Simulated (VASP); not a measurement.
Gd:

```
Gd
1.0
     3.48415    0.00000    0.00000
    -1.74208    3.01737    0.00000
     0.00000    0.00000    5.58672
Gd
2
Direct
  0.33333 0.66667 0.25000
  0.66667 0.33333 0.75000
```

Base run:

```yaml
Program: VASP 6.6.1
Functional: LDA
Potentials_or_basis: VASP PAW PBE potentials, release 64 (Gd)
Cutoff: 520 eV
k_mesh: 10 × 10 × 6
Occupations: methfessel-paxton, width 0.1 eV
Spin: collinear spin, ferromagnetic start
Starting_moments: "[7.214, 7.214] μB"
```

Its results: pressure -0.1 GPa; net moment 14.68 μB per cell; site moments Gd +6.90 μB.

Problem. The run is repeated on the same cell with these changes: occupations from methfessel-paxton, width 0.1 eV to methfessel-paxton, width 0.6 eV; further incar settings from ALGO = Normal; EDIFF = 1e-06; NBANDS = 29 to ALGO = Normal; EDIFF = 1e-07; NBANDS = 29. What comes out?

Solution. Pressure -0.6 GPa; net moment 14.48 μB per cell; site moments Gd +6.86 μB.

Caveats: the PAW data sets were made with another functional, which shifts forces and pressure a little; so wide a smearing shifts energies and pressures (at least some runs).

Two timed runs behind this (LDA single point; inputs of 2 atoms) needed 10 min of wall time each, on one MPI rank of AMD EPYC 7R43 (Zen 3) or Intel Xeon 6975P-C (Granite Rapids). Launch command: `mpirun -np 1 vasp_std > vasp.out`. The hosts were shared with other jobs, which can slow a run.
